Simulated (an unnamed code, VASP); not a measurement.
HgTe in VASP and in the unnamed code

Contents of POSCAR:

```
HgTe
1.0
    0.0000000000      3.4776682752      3.2891972715
    3.4776682752      0.0000000000      3.2891972715
    3.4776682752      3.4776682752      0.0000000000
Hg Te
1 1
Direct
    0.0000000000      0.0000000000      0.0000000000
    0.2500000000      0.2500000000      0.2500000000
```

File INCAR.step1:

```
PREC = Accurate ; ENCUT = 520
EDIFF = 1E-5 ; ISMEAR = -1
SIGMA = 0.02 ; LREAL = False
LASPH = True ; NELM = 100
ALGO = Normal ; ISIF = 2
LWAVE = True ; LCHARG = False
NBANDS = 16 ; GGA = PE
```

The input INCAR.step2:

```
PREC = Accurate ; ENCUT = 520
EDIFF = 1E-7 ; ISMEAR = -1
SIGMA = 0.02 ; LREAL = False
LASPH = True ; NELM = 100
ALGO = Normal ; ISIF = 2
LWAVE = False ; LCHARG = False
GGA = PE ; LHFCALC = True
HFSCREEN = 0.2079 ; PRECFOCK = Normal
NBANDS = 16 ; ISTART = 1
```

KPOINTS

```
regular mesh
0
Gamma
  4 4 4
```

Input for the unnamed code:

```yaml
crystal:
  lattice:
    - [0.0, 3.4776682752, 3.2891972715]
    - [3.4776682752, 0.0, 3.2891972715]
    - [3.4776682752, 3.4776682752, 0.0]
  atoms:
    - { symbol: Hg, position: [0.0, 0.0, 0.0] }
    - { symbol: Te, position: [0.25, 0.25, 0.25] }
kpoints:
  mp_grid: { grid: [4, 4, 4] }
  band_path:
    path:
      - [0.0, 0.0, 0.0]
      - [-0.5, -0.5, 0.0]
      - [-0.375, -0.375, 0.25]
      - [-0.375, 0.0, 0.375]
      - [0.0, 0.0, 0.5]
      - [-0.5, -0.25, 0.25]
      - [-0.03418, 0.0, -0.03418]
    npoints: 1
hamiltonian:
  xc: hse06
scf:
  occupations: { method: fermi_dirac, width: 0.02 }
  n_extra_bands: 4
output:
  forces: true
  stress: true
  eigenvalues: true
  write_density: true
  write_potential: true
  elf: true
  volumetric_format: npy
```

Change from the starting cell: biaxial_xy strain +5.7%.

Alike in both runs: task single point; functional HSE06; k mesh 4 × 4 × 4; occupations fermi-dirac, width 0.02 eV; no spin polarisation.

|  | VASP | unnamed code |
| --- | --- | --- |
| version | VASP 6.6.1 | unnamed code |
| potentials or method | VASP PAW PBE potentials, release 64 (Hg, Te) | plane waves, PAW |
| plane-wave cutoff (eV) | 520 | 420 |
| valence electrons in the cell | 18 | 36 |

```csv
,VASP,unnamed code,unnamed code less VASP
pressure (GPa),-3.3,-3.3,+0.06
"traceless stress, the component that is largest in VASP (GPa)",0.57,0.57,-0.002
```

VASP's potentials hold 18 valence electrons a cell and the unnamed code's 36, so a difference there can come from the potentials and not from the codes. The unnamed code's warnings: stress exchange threshold loose, stress scf threshold loose.

Spin-orbit coupling is off throughout.

Time and hardware:

|  | VASP | unnamed code |
| --- | --- | --- |
| wall time | not given | 23 s |
| run on | 1 core | 4 threads |
| processor | Intel Xeon 6975P-C (Granite Rapids) | Arm Neoverse V2 |
| launch command | `mpirun -np 1 vasp_std > vasp.out` | `dft run input.yaml --threads 4 --pin off --max-ram 5529MiB --backend cpu --events-out ev --progress --plain --runs-dir out` |

Each run was timed once on a shared host, so it is rough. A run may also have computed things that aren't shown. The unnamed code was a development build. These times show the scale of the cost.
